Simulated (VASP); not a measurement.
# HgTe (F-43m) in VASP: further runs, part 2 of 2

VASP 6.6.1. Earlier steps stand in the parts before.

## Step 3: Single point, PBE

This run uses another cell than the first one, of 36.81 Å³/atom.

INCAR reads:

```
SYSTEM = HgTe
ALGO = Normal ; EDIFF = 1E-6
ENCUT = 520 ; GGA = PE
ISIF = 2 ; ISMEAR = -1
LASPH = .True. ; LCHARG = .False.
LREAL = .False. ; LWAVE = .False.
NBANDS = 16 ; NELM = 80
PREC = Accurate ; SIGMA = 0.15
```

KPOINTS reads:

```
k-points
0
Gamma
  12 12 12
  0 0 0
```

POSCAR reads:

```
HgTe
1.0
    0.0000000000      3.3264647587      3.3264647587
    3.3264647587      0.0000000000      3.3264647587
    3.3264647587      3.3264647587      0.0000000000
Hg Te
1 1
Direct
    0.0000000000      0.0000000000      0.0000000000
    0.7500000000      0.7500000000      0.7500000000
```

Potentials or basis: VASP PAW PBE potentials, release 64 (Hg, Te).

On the command line:

```bash
$ cat potpaw_PBE.64/Hg/POTCAR potpaw_PBE.64/Te/POTCAR > POTCAR
$ mpirun -np 1 vasp_std > vasp.out
```

OUTCAR:

```text
SYSTEM = HgTe
   EDIFF = 1E-6
   ENCUT = 520
   GGA = PE
   ISIF = 2
   ISMEAR = -1
   LASPH = .True.
   LREAL = .False.
   NELM = 80
   PREC = Accurate

 ion  position               nearest neighbor table
   1  0.000  0.000  0.000-   2 2.88   2 2.88   2 2.88   2 2.88
   2  0.750  0.750  0.750-   1 2.88   1 2.88   1 2.88   1 2.88

  LATTYP: Found a face centered cubic cell.
 ALAT       =     6.6529295174

  Lattice vectors:

 A1 = (   0.0000000000,   3.3264647587,   3.3264647587)
 A2 = (   3.3264647587,   0.0000000000,   3.3264647587)
 A3 = (   3.3264647587,   3.3264647587,   0.0000000000)

Analysis of symmetry for initial positions (statically):
=====================================================================
 Subroutine PRICEL returns:
 Original cell was already a primitive cell.

 Routine SETGRP: Setting up the symmetry group for a
 face centered cubic supercell.

 Subroutine GETGRP returns: Found 24 space group operations
 (whereof 24 operations were pure point group operations)
 out of a pool of 48 trial point group operations.

The static configuration has the point symmetry T_d .

Analysis of symmetry for dynamics (positions and initial velocities):
=====================================================================
 Subroutine PRICEL returns:
 Original cell was already a primitive cell.

 Routine SETGRP: Setting up the symmetry group for a
 face centered cubic supercell.

 Subroutine GETGRP returns: Found 24 space group operations
 (whereof 24 operations were pure point group operations)
 out of a pool of 48 trial point group operations.

The dynamic configuration has the point symmetry T_d .

 Subroutine INISYM returns: Found 24 space group operations
 (whereof 24 operations are pure point group operations),
 and found     1 'primitive' translations

----------------------------------------------------------------------------------------

                                     Primitive cell

  volume of cell :      73.6171

  direct lattice vectors                    reciprocal lattice vectors
     0.000000000  3.326464759  3.326464759    -0.150309724  0.150309724  0.150309724
     3.326464759  0.000000000  3.326464759     0.150309724 -0.150309724  0.150309724
     3.326464759  3.326464759  0.000000000     0.150309724  0.150309724 -0.150309724

  length of vectors
     4.704331577  4.704331577  4.704331577     0.260344079  0.260344079  0.260344079

  position of ions in fractional coordinates (direct lattice)
     0.000000000  0.000000000  0.000000000
     0.750000000  0.750000000  0.750000000

  ion indices of the primitive-cell ions
   primitive index   ion index
                 1           1
                 2           2

----------------------------------------------------------------------------------------

 KPOINTS: k-points

Automatic generation of k-mesh.
 Grid dimensions read from file:
 generate k-points for:   12   12   12

 Generating k-lattice:

  Cartesian coordinates                     Fractional coordinates (reciprocal lattice)
    -0.012525810  0.012525810  0.012525810     0.083333333  0.000000000  0.000000000
     0.012525810 -0.012525810  0.012525810     0.000000000  0.083333333  0.000000000
     0.012525810  0.012525810 -0.012525810     0.000000000  0.000000000  0.083333333

  Length of vectors
     0.021695340  0.021695340  0.021695340

  Shift w.r.t. Gamma in fractional coordinates (k-lattice)
     0.000000000  0.000000000  0.000000000

 Subroutine IBZKPT returns following result:
 ===========================================

 Found     72 irreducible k-points:

 Following reciprocal coordinates:
            Coordinates               Weight
  0.000000  0.000000  0.000000      1.000000
  0.083333  0.000000  0.000000      8.000000
  0.166667  0.000000  0.000000      8.000000
  0.250000  0.000000  0.000000      8.000000
  0.333333  0.000000  0.000000      8.000000
  0.416667  0.000000  0.000000      8.000000
[... 16 lines left out ...]
  0.500000  0.166667  0.000000     24.000000
 -0.416667  0.166667  0.000000     24.000000
 [... further k-points ...]
   k-points           NKPTS =     72   k-points in BZ     NKDIM =     72   number of bands    NBANDS=     16
   number of dos      NEDOS =    301   number of ions     NIONS =      2
   total plane-waves  NPLWV =  46656
   dimension x,y,z NGX =    36 NGY =   36 NGZ =   36
   dimension x,y,z NGXF=    72 NGYF=   72 NGZF=   72
   ions per type =               1   1
   NGX,Y,Z   is equivalent  to a cutoff of  12.72, 12.72, 12.72 a.u.
   NGXF,Y,Z  is equivalent  to a cutoff of  25.44, 25.44, 25.44 a.u.
 SYSTEM =  HgTe
   PREC   = accura    normal or accurate (medium, high low for compatibility)
   ISTART =      0    job   : 0-new  1-cont  2-samecut
   ICHARG =      2    charge: 1-file 2-atom 10-const
   ISPIN  =      1    spin polarized calculation?
   LNONCOLLINEAR =      F non collinear calculations
   LSORBIT =      F    spin-orbit coupling
   LASPH  =      T    aspherical Exc in radial PAW
   ENCUT  =  520.0 eV  38.22 Ry    6.18 a.u.   8.75  8.75  8.75*2*pi/ulx,y,z
   NELM   =     80;   NELMIN=  2; NELMDL= -5     # of ELM steps
   EDIFF  = 0.1E-05   stopping-criterion for ELM
   LREAL  =      F    real-space projection
   EDIFFG = 0.1E-04   stopping-criterion for IOM
   NSW    =      0    number of steps for IOM
   IBRION =     -1    ionic relax: 0-MD 1-quasi-New 2-CG
   NFREE  =      0    steps in history (QN), initial steepest desc. (CG)
   ISIF   =      2    stress and relaxation
   ISYM   =      2    0-nonsym 1-usesym 2-fastsym
   POTIM  = 0.5000    time-step for ionic-motion
   TEBEG  =    0.0;   TEEND  =   0.0 temperature during run
   PSTRESS=    0.0 pullay stress
   NELECT =      18.0000    total number of electrons
   NUPDOWN=      -1.0000    fix difference up-down
   EMIN   =  10.00;   EMAX   =-10.00  energy-range for DOS
   EFERMI =   0.00;   METHOD = LEGACY
   ISMEAR =    -1;   SIGMA  =   0.15  broadening in eV -4-tet -1-fermi 0-gaus
   EFERMI_NEDOS =   21; number of points for ismear=-14 and -15
   IALGO  =     38    algorithm
   IMIX   =      4    mixing-type and parameters
     AMIX     =   0.40;   BMIX     =  1.00
     AMIX_MAG =   1.60;   BMIX_MAG =  1.00
  volume/ion in A,a.u.               =      36.81       248.40
  Fermi-wavevector in a.u.,A,eV,Ry     =   1.023700  1.934513 14.258387  1.047962
  Thomas-Fermi vector in A             =   2.157448
   LORBIT       =      0    0 simple, 1 ext, 2 COOP (PROOUT), +10 PAW based schemes
   GGA     = PE    functional components
   LHFCALC =     F    Hartree Fock is set to
   AEXX    =    0.0000 exact exchange contribution
   IVDW    =     0    specifies the selected vdW correction
   LEPSILON=     F    determine dielectric tensor
   LRPA    =     F    only Hartree local field effects (RPA)
 non-spin polarized calculation
  energy-cutoff  :      520.00
  volume of cell :       73.62
 maximum number of plane-waves:      2012
   NGX = 17   NGY = 17   NGZ = 17

 number of electron      17.9999998 magnetization

 Free energy of the ion-electron system (eV)
  ---------------------------------------------------
  ext. energy  EPLUGINS =         0.00000000
  ---------------------------------------------------
  free energy    TOTEN  =        -3.65466284 eV

  energy without entropy =       -3.64516712  energy(sigma->0) =       -3.64991498

 E-fermi :   2.4896     XC(G=0):  -8.3543

 val. band max:        2.2236929968   @ k =   0.0000   0.0000   0.0000
 cond. band min:       2.5760396671   @ k =   0.0833   0.0000   0.0000
 fundamental gap:      0.3523466703
 Fermi energy:         2.4896345428

 k-point     1 :       0.0000    0.0000    0.0000
  band No.  band energies     occupation
      1      -9.1844      2.00000
      2      -4.6612      2.00000
      3      -4.6612      2.00000
      4      -4.6612      2.00000
      5      -4.2298      2.00000
      6      -4.2298      2.00000
[... 8 lines left out ...]
     15      11.6521      0.00000
     16      11.6521      0.00000

 k-point     2 :       0.0833    0.0000    0.0000
  band No.  band energies     occupation
      1      -9.1553      2.00000
      2      -4.6531      2.00000
      3      -4.6531      2.00000
      4      -4.6485      2.00000
      5      -4.2306      2.00000
      6      -4.2306      2.00000
[... 8 lines left out ...]
     15      11.1908      0.00000
     16      11.1908      0.00000
[... 387 lines left out ...]
      5      -4.2087      2.00000
      6      -3.9919      2.00000
[... 8 lines left out ...]
     15      11.7672      0.00000
     16      12.2623      0.00000

 k-point    24 :      -0.4167    0.1667    0.0000
  band No.  band energies     occupation
      1      -8.6679      2.00000
      2      -4.5381      2.00000
      3      -4.5224      2.00000
      4      -4.2403      2.00000
      5      -4.2203      2.00000
      6      -3.9539      2.00000
[... 8 lines left out ...]
     15      11.4845      0.00000
     16      11.7361      0.00000

 [... further k-points ...]
[... 5 lines left out ...]
  --------------------------------------------------------------------------------------
  -------------------------------------------------------------------------------------
  Total        0.0163215      0.0163215      0.0163215      0.0000000      0.0000000     -0.0000000
  in kB        0.3552148      0.3552148      0.3552148      0.0000000      0.0000000     -0.0000000
  external PRESSURE =       0.3552148 kB  Pullay stress =       0.0000000 kB

 VOLUME and BASIS-vectors are now :
 -----------------------------------------------------------------------------
  energy-cutoff  :      520.00
  volume of cell :       73.62
      direct lattice vectors                 reciprocal lattice vectors
     0.000000000  3.326464759  3.326464759    -0.150309724  0.150309724  0.150309724
     3.326464759  0.000000000  3.326464759     0.150309724 -0.150309724  0.150309724
     3.326464759  3.326464759  0.000000000     0.150309724  0.150309724 -0.150309724

 POSITION                                       TOTAL-FORCE (eV/Angst)
 -----------------------------------------------------------------------------------
      0.00000      0.00000      0.00000        -0.000000     -0.000000      0.000000
      4.98970      4.98970      4.98970         0.000000      0.000000     -0.000000
 -----------------------------------------------------------------------------------
    total drift:                                0.000000      0.000000      0.000000

  FREE ENERGIE OF THE ION-ELECTRON SYSTEM (eV)
  ---------------------------------------------------
  free  energy   TOTEN  =        -3.6546628436 eV

  energy  without entropy=       -3.6451671210  energy(sigma->0) =       -3.64991498
```

Wall time 1.7 min (1 thread of Oxide Virtual Turin-like, shared host); peak memory 0.22 GiB.

What came out:

```yaml
Free_energy: -3.6547 eV
Pressure: 0.0 GPa
Band_gap_on_the_k_mesh: zero (filled and empty bands touch)
```

Caveat: semilocal functionals underestimate gaps, and a narrow one can read as zero; spin-orbit coupling is left out, which moves the levels of the heavy elements.

## Step 4: Single point, PBE (37.54 Å³/atom)

This run uses another cell than the first one, of 37.54 Å³/atom.

INCAR reads:

```
SYSTEM = HgTe
PREC = Accurate ; ENCUT = 520
EDIFF = 1E-6 ; ISMEAR = -1
SIGMA = 0.15 ; LREAL = .FALSE.
LASPH = .TRUE. ; NELM = 60
ALGO = Normal ; ISIF = 2
LWAVE = .FALSE. ; LCHARG = .FALSE.
GGA = PE ; NBANDS = 16
```

KPOINTS reads:

```
Automatic mesh
0
G
  12 12 12
  0 0 0
```

POSCAR reads:

```
HgTe
1.0
    0.0000000000      3.3484949687      3.3484949687
    3.3484949687      0.0000000000      3.3484949687
    3.3484949687      3.3484949687      0.0000000000
Hg Te
1 1
Direct
    0.0000000000      0.0000000000      0.0000000000
    0.7500000000      0.7500000000      0.7500000000
```

On the command line:

```bash
$ cat potpaw_PBE.64/Hg/POTCAR potpaw_PBE.64/Te/POTCAR > POTCAR
$ mpirun -np 1 vasp_std > vasp.out
```

Wall time 1.7 min (1 thread of Oxide Virtual Turin-like, shared host); peak memory 0.23 GiB.

It converged, with:

```
Free energy            : -3.6523 eV
Pressure               : -0.6 GPa
Band gap on the k mesh : zero (filled and empty bands touch)
```

Levels at points of the mesh, in eV from the Fermi level:
```
           k point  band 6  band 7  band 8  band 9  band 10  band 11  band 12  band 13
(0.00, 0.00, 0.00)   -6.64   -1.23   -0.26   -0.26    -0.26     4.14     4.14     4.14
(0.50, 0.00, 0.00)   -6.40   -5.09   -1.06   -1.06     0.44     4.86     4.86     6.50
(0.50, 0.50, 0.00)   -6.30   -5.14   -2.11   -2.11     1.64     2.49     7.59     8.16
```

Caveat: semilocal functionals underestimate gaps, and a narrow one can read as zero; spin-orbit coupling is left out, which moves the levels of the heavy elements.

## Step 5: Overview

| cell | gap on the mesh (eV) | pressure (GPa) |
| --- | --- | --- |
| a = 4.673 Å, angles 60.0°, 2 atoms | none | 0.8 |
| a = 4.704 Å, angles 60.0°, 2 atoms | none | 0.0 |
| a = 4.735 Å, angles 60.0°, 2 atoms | none | -0.6 |

Alike in all rows: task single point; level PBE; potentials or basis VASP PAW PBE potentials, release 64 (Hg, Te); no spin polarisation; k mesh 12 × 12 × 12; cutoff (eV) 520; smearing fermi-dirac 0.15 eV.

Caveats: semilocal functionals underestimate gaps, and a narrow one can read as zero; spin-orbit coupling is left out, which moves the levels of the heavy elements.

Total energies depend on the potentials used, so only differences within one code and one set of settings carry meaning.

The gap in the log of VASP goes by the Fermi energy; the results here count the filled bands.